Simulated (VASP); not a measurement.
# HC16 (a cell with a defect) in VASP: further runs

The runs below take HC16 (a cell with a defect) through single point, with PBE.

All numbers are computed with VASP 6.6.1; they aren't measurements. Logs are shortened: lines on timing, memory, paths and dates and some standing lists are left out, and cuts for length are marked.

## Step 1: The cell of the first run

The cell holds a defect, 17 atoms: a = 5.049 Å, b = 5.049 Å, c = 5.049 Å, α = 60.00°, β = 60.00°, γ = 60.00°.

## Step 2: Single point, PBE

INCAR reads:

```
ALGO = Normal
EDIFF = 1E-6
ENCUT = 520
GGA = PE
GGA_COMPAT = F
ISIF = 2
ISMEAR = 0
LASPH = T
LCHARG = F
LREAL = F
LWAVE = F
NBANDS = 46
NELECT = 64.0
NELM = 120
PREC = Accurate
SIGMA = 0.05
```

KPOINTS reads:

```
k-points
0
Gamma
  1 1 1
```

POSCAR reads:

```
HC16
1.0
    0.0000000000      3.5700000000      3.5700000000
    3.5700000000      0.0000000000      3.5700000000
    3.5700000000      3.5700000000      0.0000000000
C H
16 1
Direct
   -0.0082600840      0.0039900560      0.0093903361
    0.1118826331      0.1286100840      0.1408910364
   -0.0169810924      0.0039357143      0.5135614846
    0.1111928571      0.1265631653      0.6356037815
   -0.0111477591      0.5026432773      0.0123668067
    0.1109600840      0.6280320728      0.1359113445
   -0.0172138655      0.4991878151      0.5103494398
    0.1023235294      0.6299190476      0.6365935574
    0.4866801120      0.0216924370      0.0175943978
    0.6171712885      0.1375976190      0.1382950980
    0.4844056022     -0.0002252101      0.5115935574
    0.6095285714      0.1279490196      0.6398428571
    0.4768508403      0.5056922969     -0.0113418768
    0.6224571429      0.6504378151      0.1346946779
    0.4760484594      0.5005778711      0.5040221289
    0.6071700280      0.6220403361      0.6196061625
    0.5595826331      0.7234616246      0.9139893557
```

Potentials or basis: VASP PAW PBE potentials, release 64 (C, H).

Launch:

```bash
cat potpaw_PBE.64/C/POTCAR potpaw_PBE.64/H/POTCAR > POTCAR
mpirun -np 1 vasp_gam > vasp.out
```

OUTCAR:

```text
EDIFF = 1E-6
   ENCUT = 520
   GGA = PE
   ISIF = 2
   ISMEAR = 0
   LASPH = T
   LREAL = F
   NELECT = 64.0
   NELM = 120
   PREC = Accurate

 ion  position               nearest neighbor table
   1  0.992  0.004  0.009-   4 1.54  10 1.55   6 1.55   2 1.55
   2  0.112  0.129  0.141-   3 1.54   5 1.54   9 1.55   1 1.55
   3  0.983  0.004  0.514-   2 1.54   4 1.54  12 1.54   8 1.54
   4  0.111  0.127  0.636-   7 1.54   3 1.54  11 1.54   1 1.54
   5  0.989  0.503  0.012-  14 1.52   6 1.53   2 1.54   8 1.55
   6  0.111  0.628  0.136-  13 1.51   5 1.53   7 1.54   1 1.55
   7  0.983  0.499  0.510-   4 1.54   6 1.54  16 1.55   8 1.55
   8  0.102  0.630  0.637-  15 1.54   3 1.54   5 1.55   7 1.55
   9  0.487  0.022  0.018-  10 1.51  14 1.53   2 1.55  12 1.56
  10  0.617  0.138  0.138-   9 1.51  13 1.53  11 1.54   1 1.55
  11  0.484  1.000  0.512-   4 1.54  10 1.54  16 1.56  12 1.57
  12  0.610  0.128  0.640-  15 1.54   3 1.54   9 1.56  11 1.57
  13  0.477  0.506  0.989-  17 1.19   6 1.51  16 1.52  10 1.53  14 1.80
  14  0.622  0.650  0.135-  17 1.14   5 1.52   9 1.53  15 1.54  13 1.80
  15  0.476  0.501  0.504-  16 1.52  14 1.54  12 1.54   8 1.54
  16  0.607  0.622  0.620-  15 1.52  13 1.52   7 1.55  11 1.56
  17  0.560  0.723  0.914-  14 1.14  13 1.19

  LATTYP: Found a face centered cubic cell.
 ALAT       =     7.1400000000

  Lattice vectors:

 A1 = (   0.0000000000,   3.5700000000,   3.5700000000)
 A2 = (   3.5700000000,   0.0000000000,   3.5700000000)
 A3 = (   3.5700000000,   3.5700000000,   0.0000000000)

Analysis of symmetry for initial positions (statically):
=====================================================================
 Subroutine PRICEL returns:
 Original cell was already a primitive cell.

 Routine SETGRP: Setting up the symmetry group for a
 face centered cubic supercell.

 Subroutine GETGRP returns: Found  1 space group operations
 (whereof  1 operations were pure point group operations)
 out of a pool of 48 trial point group operations.

The static configuration has the point symmetry C_1 .

Analysis of symmetry for dynamics (positions and initial velocities):
=====================================================================
 Subroutine PRICEL returns:
 Original cell was already a primitive cell.

 Routine SETGRP: Setting up the symmetry group for a
 face centered cubic supercell.

 Subroutine GETGRP returns: Found  1 space group operations
 (whereof  1 operations were pure point group operations)
 out of a pool of 48 trial point group operations.

The dynamic configuration has the point symmetry C_1 .

 Subroutine INISYM returns: Found  1 space group operations
 (whereof  1 operations are pure point group operations),
 and found     1 'primitive' translations

----------------------------------------------------------------------------------------

                                     Primitive cell

  volume of cell :      90.9986

  direct lattice vectors                    reciprocal lattice vectors
     0.000000000  3.570000000  3.570000000    -0.140056022  0.140056022  0.140056022
     3.570000000  0.000000000  3.570000000     0.140056022 -0.140056022  0.140056022
     3.570000000  3.570000000  0.000000000     0.140056022  0.140056022 -0.140056022

  length of vectors
     5.048742418  5.048742418  5.048742418     0.242584147  0.242584147  0.242584147

  position of ions in fractional coordinates (direct lattice)
     0.991739916  0.003990056  0.009390336
     0.111882633  0.128610084  0.140891036
     0.983018908  0.003935714  0.513561485
     0.111192857  0.126563165  0.635603782
     0.988852241  0.502643277  0.012366807
     0.110960084  0.628032073  0.135911345
     0.982786135  0.499187815  0.510349440
     0.102323529  0.629919048  0.636593557
     0.486680112  0.021692437  0.017594398
     0.617171289  0.137597619  0.138295098
     0.484405602  0.999774790  0.511593557
     0.609528571  0.127949020  0.639842857
     0.476850840  0.505692297  0.988658123
     0.622457143  0.650437815  0.134694678
     0.476048459  0.500577871  0.504022129
     0.607170028  0.622040336  0.619606162
     0.559582633  0.723461625  0.913989356

  ion indices of the primitive-cell ions
   primitive index   ion index
                 1           1
                 2           2
                 3           3
                 4           4
                 5           5
                 6           6
                 7           7
                 8           8
                 9           9
                10          10
                11          11
                12          12
                13          13
                14          14
                15          15
                16          16
                17          17

----------------------------------------------------------------------------------------

 KPOINTS: k-points

Automatic generation of k-mesh.
 Grid dimensions read from file:
 generate k-points for:    1    1    1

 Generating k-lattice:

  Cartesian coordinates                     Fractional coordinates (reciprocal lattice)
    -0.140056022  0.140056022  0.140056022     1.000000000  0.000000000  0.000000000
     0.140056022 -0.140056022  0.140056022     0.000000000  1.000000000  0.000000000
     0.140056022  0.140056022 -0.140056022     0.000000000  0.000000000  1.000000000

  Length of vectors
     0.242584147  0.242584147  0.242584147

  Shift w.r.t. Gamma in fractional coordinates (k-lattice)
     0.000000000  0.000000000  0.000000000

 Subroutine IBZKPT returns following result:
 ===========================================

 Found      1 irreducible k-points:

 Following reciprocal coordinates:
            Coordinates               Weight
  0.000000  0.000000  0.000000      1.000000
   k-points           NKPTS =      1   k-points in BZ     NKDIM =      1   number of bands    NBANDS=     46
   number of dos      NEDOS =    301   number of ions     NIONS =     17
   total plane-waves  NPLWV =  64000
   dimension x,y,z NGX =    40 NGY =   40 NGZ =   40
   dimension x,y,z NGXF=    80 NGYF=   80 NGZF=   80
   ions per type =              16   1
   NGX,Y,Z   is equivalent  to a cutoff of  13.17, 13.17, 13.17 a.u.
   NGXF,Y,Z  is equivalent  to a cutoff of  26.34, 26.34, 26.34 a.u.
 SYSTEM =  unknown system
   PREC   = accura    normal or accurate (medium, high low for compatibility)
   ISTART =      0    job   : 0-new  1-cont  2-samecut
   ICHARG =      2    charge: 1-file 2-atom 10-const
   ISPIN  =      1    spin polarized calculation?
   LNONCOLLINEAR =      F non collinear calculations
   LSORBIT =      F    spin-orbit coupling
   LASPH  =      T    aspherical Exc in radial PAW
   ENCUT  =  520.0 eV  38.22 Ry    6.18 a.u.   9.39  9.39  9.39*2*pi/ulx,y,z
   NELM   =    120;   NELMIN=  2; NELMDL= -5     # of ELM steps
   EDIFF  = 0.1E-05   stopping-criterion for ELM
   LREAL  =      F    real-space projection
   EDIFFG = 0.1E-04   stopping-criterion for IOM
   NSW    =      0    number of steps for IOM
   IBRION =     -1    ionic relax: 0-MD 1-quasi-New 2-CG
   NFREE  =      0    steps in history (QN), initial steepest desc. (CG)
   ISIF   =      2    stress and relaxation
   ISYM   =      2    0-nonsym 1-usesym 2-fastsym
   POTIM  = 0.5000    time-step for ionic-motion
   TEBEG  =    0.0;   TEEND  =   0.0 temperature during run
   PSTRESS=    0.0 pullay stress
   NELECT =      64.0000    total number of electrons
   NUPDOWN=      -1.0000    fix difference up-down
   EMIN   =  10.00;   EMAX   =-10.00  energy-range for DOS
   EFERMI =   0.00;   METHOD = LEGACY
   ISMEAR =     0;   SIGMA  =   0.05  broadening in eV -4-tet -1-fermi 0-gaus
   EFERMI_NEDOS =   21; number of points for ismear=-14 and -15
   IALGO  =     38    algorithm
   IMIX   =      4    mixing-type and parameters
     AMIX     =   0.40;   BMIX     =  1.00
     AMIX_MAG =   1.60;   BMIX_MAG =  1.00
  volume/ion in A,a.u.               =       5.35        36.12
  Fermi-wavevector in a.u.,A,eV,Ry     =   1.455872  2.751200 28.838420  2.119564
  Thomas-Fermi vector in A             =   2.572856
   LORBIT       =      0    0 simple, 1 ext, 2 COOP (PROOUT), +10 PAW based schemes
   GGA     = PE    functional components
   LHFCALC =     F    Hartree Fock is set to
   AEXX    =    0.0000 exact exchange contribution
   IVDW    =     0    specifies the selected vdW correction
   LEPSILON=     F    determine dielectric tensor
   LRPA    =     F    only Hartree local field effects (RPA)
 non-spin polarized calculation
 Gauss-broadening in eV      SIGMA  =   0.05
  energy-cutoff  :      520.00
  volume of cell :       91.00
 maximum number of plane-waves:      1223
 NGX is ok and might be reduce to    40

 number of electron      63.9999999 magnetization

 Free energy of the ion-electron system (eV)
  ---------------------------------------------------
  ext. energy  EPLUGINS =         0.00000000
  ---------------------------------------------------
  free energy    TOTEN  =      -129.64358259 eV

  energy without entropy =     -129.64358259  energy(sigma->0) =     -129.64358259

 E-fermi :  10.3839     XC(G=0): -13.1035

 val. band max:       10.1197483336   @ k =   0.0000   0.0000   0.0000
 cond. band min:      12.3540492498   @ k =   0.0000   0.0000   0.0000
 fundamental gap:      2.2343009162
 Fermi energy:        10.3838765196

 k-point     1 :       0.0000    0.0000    0.0000
  band No.  band energies     occupation
      1     -11.8376      2.00000
      2      -6.8896      2.00000
      3      -5.8053      2.00000
      4      -5.6260      2.00000
      5      -5.5917      2.00000
      6      -4.5952      2.00000
      7      -3.6891      2.00000
      8      -3.3200      2.00000
      9      -3.2513      2.00000
     10      -2.7418      2.00000
     11      -2.6862      2.00000
     12      -2.6619      2.00000
     13      -2.5727      2.00000
     14      -2.4998      2.00000
     15      -2.4564      2.00000
     16       3.0232      2.00000
     17       3.6392      2.00000
     18       3.7858      2.00000
     19       3.8146      2.00000
     20       3.8631      2.00000
     21       3.9902      2.00000
     22       6.9234      2.00000
     23       6.9475      2.00000
     24       7.0526      2.00000
     25       7.3120      2.00000
     26       7.4082      2.00000
     27       7.4127      2.00000
     28       7.5520      2.00000
     29       7.5608      2.00000
     30      10.0123      2.00000
     31      10.1150      2.00000
     32      10.1197      2.00000
     33      12.3540      0.00000
     34      13.6031      0.00000
     35      14.4380      0.00000
     36      14.5433      0.00000
     37      14.8195      0.00000
     38      14.8795      0.00000
     39      15.5582      0.00000
     40      15.6240      0.00000
     41      15.9583      0.00000
     42      17.5725      0.00000
     43      17.9053      0.00000
     44      18.4307      0.00000
 [bands above 44 left out]

------------------------ aborting loop because EDIFF is reached ----------------------------------------

  FORCE on cell =-STRESS in cart. coord.  units (eV):
  Direction    XX          YY          ZZ          XY          YZ          ZX
  --------------------------------------------------------------------------------------
  -------------------------------------------------------------------------------------
  Total       13.7575039     10.5566735     10.6384622      3.4591303      2.7970719      4.1951000
  in kB      242.2231148    185.8673159    187.3073394     60.9035847     49.2469755     73.8615220
  external PRESSURE =     205.1325900 kB  Pullay stress =       0.0000000 kB

 VOLUME and BASIS-vectors are now :
 -----------------------------------------------------------------------------
  energy-cutoff  :      520.00
  volume of cell :       91.00
      direct lattice vectors                 reciprocal lattice vectors
     0.000000000  3.570000000  3.570000000    -0.140056022  0.140056022  0.140056022
     3.570000000  0.000000000  3.570000000     0.140056022 -0.140056022  0.140056022
     3.570000000  3.570000000  0.000000000     0.140056022  0.140056022 -0.140056022

 POSITION                                       TOTAL-FORCE (eV/Angst)
 -----------------------------------------------------------------------------------
      0.04777      3.57403      3.55476         0.028628      0.017179      0.044513
      0.96212      0.90240      0.85856         0.027357      0.029829      0.038760
      1.84747      5.34279      3.52343         0.019098      0.015437      0.004870
      2.72094      2.66606      0.84879         0.004741      0.013982      0.012391
      1.83859      3.57435      5.32464         0.000260      0.006389      0.045800
      2.72728      0.88133      2.63820         0.023685     -0.001066      0.031335
      3.60405      5.33049      5.29065        -0.002513     -0.006820      0.007842
      4.52145      2.63793      2.61411         0.001782     -0.008669      0.013811
      0.14025      1.80026      1.81489         0.079618      0.030084      0.099848
      0.98494      2.69701      2.69452         0.089587      0.039241      0.082492
      5.39558      3.55572      5.29852         0.010240      0.037018     -0.005133
      2.74102      4.46026      2.63279         0.049896      0.073018     -0.040129
      5.33483      5.23187      3.50768        -0.046445     -0.107351      0.015859
      2.80292      2.70303      4.54424         0.123232      0.001991      0.188081
      3.58642      3.49885      3.48656        -0.071781     -0.057202     -0.016382
      4.43268      4.37959      4.38828        -0.086526     -0.075440     -0.002758
      5.84570      5.26065      4.58047        -0.250859     -0.007620     -0.521202
 -----------------------------------------------------------------------------------
    total drift:                                0.000181      0.000264     -0.000065

  FREE ENERGIE OF THE ION-ELECTRON SYSTEM (eV)
  ---------------------------------------------------
  free  energy   TOTEN  =      -129.6435825906 eV

  energy  without entropy=     -129.6435825906  energy(sigma->0) =     -129.64358259
```

Wall time 22 s (1 thread of Intel Xeon (Emerald Rapids), shared host); peak memory 0.21 GiB.

Results:

| Property | Result |
| --- | --- |
| Free energy | -129.6436 eV |
| Largest force | 0.578 eV/Å |

Forces in eV/Å, atoms in the order of the input:
```
C    0.029  0.017  0.045
C    0.027  0.030  0.039
C    0.019  0.015  0.005
C    0.005  0.014  0.012
C    0.000  0.006  0.046
C    0.024 -0.001  0.031
C   -0.003 -0.007  0.008
C    0.002 -0.009  0.014
C    0.080  0.030  0.100
C    0.090  0.039  0.082
C    0.010  0.037 -0.005
C    0.050  0.073 -0.040
C   -0.046 -0.107  0.016
C    0.123  0.002  0.188
C   -0.072 -0.057 -0.016
C   -0.087 -0.075 -0.003
H   -0.251 -0.008 -0.521
```

Caveat: the k points lie up to 1.52 Å⁻¹ apart, too coarse for converged energies, forces and pressures; the cell carries a net charge on a neutralising background, which shifts energy and pressure; the cell is charged against a uniform background, so pressure and absolute levels hang on convention.

## Step 3: Single point, PBE

INCAR reads:

```
SYSTEM = HC16
ALGO = Normal ; EDIFF = 1E-6
ENCUT = 520 ; GGA = PE
GGA_COMPAT = .FALSE. ; ISIF = 2
ISMEAR = 0 ; LASPH = .TRUE.
LCHARG = .FALSE. ; LREAL = .FALSE.
LWAVE = .FALSE. ; NBANDS = 46
NELECT = 64.0 ; NELM = 120
PREC = Accurate ; SIGMA = 0.05
```

KPOINTS reads:

```
k-points
0
G
  3 3 3
  0 0 0
```

POSCAR reads:

```
HC16
1.0
    0.0000000000      3.5700000000      3.5700000000
    3.5700000000      0.0000000000      3.5700000000
    3.5700000000      3.5700000000      0.0000000000
C H
16 1
Direct
   -0.0076064426     -0.0011759104      0.0018434174
    0.1101981793      0.1288275910      0.1296682073
   -0.0128029412      0.0047393557      0.5036345938
    0.1132935574      0.1274198880      0.6279971989
   -0.0092396359      0.5005250700      0.0034074230
    0.1139880952      0.6241312325      0.1305113445
   -0.0120336134      0.5013784314      0.5036585434
    0.1088172269      0.6301233894      0.6278855742
    0.4761887955      0.0321675070     -0.0029537815
    0.6190182073      0.1199714286      0.1298019608
    0.4868453782      0.0027058824      0.5024039216
    0.6128773109      0.1389806723      0.6181120448
    0.4883666667      0.4895579832      0.0048677871
    0.6250932773      0.5968977591      0.1403649860
    0.4822658263      0.5086775910      0.5037187675
    0.6144535014      0.6259663866      0.6268728291
    0.5470614846      0.8141292717      0.9179371148
```

Potentials or basis: VASP PAW PBE potentials, release 64 (C, H).

Launch:

```bash
cat potpaw_PBE.64/C/POTCAR potpaw_PBE.64/H/POTCAR > POTCAR
mpirun -np 1 vasp_std > vasp.out
```

Wall time 71 s (1 thread of Intel Xeon (Emerald Rapids), shared host); peak memory 0.25 GiB.

Results (log left out):

```yaml
Free_energy: -155.2219 eV
Largest_force: 0.024 eV/Å
```

Forces in eV/Å, atoms in the order of the input:
```
C    0.000  0.001  0.001
C    0.002 -0.002 -0.010
C    0.000  0.000 -0.002
C    0.001 -0.001  0.000
C   -0.003  0.004  0.009
C    0.001 -0.001  0.002
C    0.001  0.000  0.000
C    0.002  0.000 -0.002
C    0.006  0.006  0.008
C   -0.004  0.007 -0.003
C    0.002  0.002  0.000
C   -0.003 -0.003  0.000
C   -0.002 -0.006  0.000
C    0.006  0.008 -0.007
C    0.009 -0.005  0.002
C    0.004 -0.001  0.000
H   -0.022 -0.008  0.002
```

Levels at points of the mesh, in eV from the Fermi level:
```tsv
k point	band 30	band 31	band 32	band 33	band 34	band 35
(0.00, 0.00, 0.00)	-0.55	-0.42	-0.27	2.33	3.07	4.02
```

Caveat: the k points lie up to 0.51 Å⁻¹ apart; the cell carries a net charge on a neutralising background, which shifts energy and pressure; the cell is charged against a uniform background, so pressure and absolute levels hang on convention.
